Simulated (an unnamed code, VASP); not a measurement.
One calculation of Si4Ge2Ir, two programs

Contents of INCAR:

```
PREC     = Accurate       # precision mode
ENCUT    = 520            # plane-wave cutoff, eV
EDIFF    = 1E-6           # SCF threshold, eV
ISMEAR   = 0              # smearing method
SIGMA    = 0.2            # smearing width, eV
LREAL    = False          # projectors in reciprocal space
LASPH    = True           # aspherical terms in the spheres
NELM     = 100            # most SCF steps
ALGO     = Normal         # electronic algorithm
ISIF     = 2              # what is computed and relaxed
LWAVE    = False          # write WAVECAR
LCHARG   = False          # write CHGCAR
GGA      = PE             # functional
NBANDS   = 36             # bands
```

Contents of KPOINTS:

```
Automatic mesh
0
Gamma
  6 6 2
```

Contents of POSCAR:

```
Si4Ge2Ir
1.0
    4.0105410282      0.0000000000      0.0000000000
   -2.0052705141      3.4732304133      0.0000000000
    0.0000000000      0.0000000000     10.2317414899
Si Ge Ir
4 2 1
Direct
    0.3333333333      0.6666666667      0.0675904059
    0.3333333333      0.6666666667      0.3008025008
    0.6666666667      0.3333333333      0.9324095941
    0.6666666667      0.3333333333      0.6991974992
    0.0000000000      0.0000000000      0.3774095003
    0.0000000000      0.0000000000      0.6225904997
    0.0000000000      0.0000000000      0.0000000000
```

Input for the unnamed code:

```yaml
crystal:
  lattice:
    - [4.0105410282, 0.0, 0.0]
    - [-2.0052705141, 3.4732304133, 0.0]
    - [0.0, 0.0, 10.2317414899]
  atoms:
    - { symbol: Si, position: [0.3333333333, 0.6666666667, 0.0675904059] }
    - { symbol: Si, position: [0.3333333333, 0.6666666667, 0.3008025008] }
    - { symbol: Si, position: [0.6666666667, 0.3333333333, 0.9324095941] }
    - { symbol: Si, position: [0.6666666667, 0.3333333333, 0.6991974992] }
    - { symbol: Ge, position: [0.0, 0.0, 0.3774095003] }
    - { symbol: Ge, position: [0.0, 0.0, 0.6225904997] }
    - { symbol: Ir, position: [0.0, 0.0, 0.0] }
basis:
  ecutwfc: 420
kpoints:
  mp_grid: { grid: [6, 6, 2] }
hamiltonian:
  xc: pbe
scf:
  occupations: { method: gaussian, width: 0.2 }
  lower_state_search: "off"
output:
  forces: true
  stress: true
  eigenvalues: true
```

Alike in both runs: task single point; functional PBE; k mesh 6 × 6 × 2; occupations gaussian, width 0.2 eV; no spin polarisation.

|  | VASP | unnamed code |
| --- | --- | --- |
| version | VASP 6.6.1 | unnamed code |
| potentials or method | VASP PAW PBE potentials, release 64 (Si, Ge_d, Ir) | scalar-relativistic, plane waves, PAW |
| plane-wave cutoff (eV) | 520 | 420 |
| valence electrons in the cell | 53 | 61 |

|  | VASP | unnamed code | unnamed code less VASP |
| --- | --- | --- | --- |
| gap on the k mesh at the Fermi level (eV) | none | none | - |
| pressure (GPa) | -0.1 | -0.2 | -0.05 |
| traceless stress, the component that is largest in VASP (GPa) | 0.11 | 0.17 | +0.063 |
| rms of the force components (eV/Å) | 0.046 | 0.037 | -0.0083 |

Atom by atom the forces differ by 0.009 eV/Å (rms over components). A gap of «none» marks a metal or a gap that the smearing closes. The functional is the same, so the differences come from potentials, cutoffs and numerics. VASP's potentials hold 53 valence electrons a cell and the unnamed code's 61, so a difference there can come from the potentials and not from the codes.

Spin-orbit coupling is off throughout.

Run times:

|  | unnamed code | VASP |
| --- | --- | --- |
| wall time | 7.3 s | not given |
| run on | 1 thread | 1 core |
| processor | Intel Xeon Platinum 8259CL (Skylake/Cascade Lake) | AMD EPYC 9R45 (Zen 5) |
| launch command | `dft run input.yaml --threads 1 --pin off --max-ram 2560MiB --backend cpu --events-out ev --progress --plain --runs-dir out` | `mpirun -np 1 vasp_std > vasp.out` |

Each run was timed once on a shared host, so it is rough. A time includes anything else that the run computed. The unnamed code was a development build. These times show the scale of the cost.
